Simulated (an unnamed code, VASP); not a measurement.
## BiTe in VASP and in the unnamed code

```
Bi Te
1.0
     0.00000    3.23500    3.33205
     3.23500    0.00000    3.33205
     3.23500    3.23500    0.00000
Bi Te
1 1
Direct
  0.00000 0.00000 0.00000
  0.50000 0.50000 0.50000
```

Change from the starting cell: strain +0.000 along x and y, +0.030 along z, atoms carried along.

Alike in both runs: task single point; functional r2SCAN; k mesh 14 × 14 × 14; occupations gaussian, width 0.15 eV; no spin polarisation.

|  | VASP | unnamed code |
| --- | --- | --- |
| version | VASP 6.6.1 | unnamed code |
| potentials or method | VASP PAW PBE potentials, release 64 (Bi_d, Te) | scalar-relativistic, plane waves, PAW |
| plane-wave cutoff (eV) | 520 | 500 |
| valence electrons in the cell | 21 | 31 |

|  | VASP | unnamed code | unnamed code less VASP |
| --- | --- | --- | --- |
| gap on the k mesh at the Fermi level (eV) | none | none | - |
| pressure (GPa) | -1.4 | -1.3 | +0.03 |
| traceless stress, the component that is largest in VASP (GPa) | -1.34 | -1.34 | +0.002 |

VASP's potentials were made for PBE, not for r2SCAN. A gap of «none» marks a metal or a gap that the smearing closes. VASP's potentials hold 21 valence electrons a cell and the unnamed code's 31, so a difference there can come from the potentials and not from the codes.

Neither program's run includes spin-orbit coupling.

How long it took:

|  | VASP | unnamed code |
| --- | --- | --- |
| wall time | not given | 43 s |
| run on | 1 core | 1 thread |
| processor | Intel Xeon 6975P-C (Granite Rapids) | Arm Neoverse V1 |
| launch command | `mpirun -np 1 vasp_std > vasp.out` | `dft run input.yaml --threads 1 --pin off --max-ram 2560MiB --backend cpu --events-out ev --progress --plain --runs-dir out` |

Each run was timed once on a shared host, so it is rough. A run may also have computed things that aren't shown. The unnamed code was a development build.
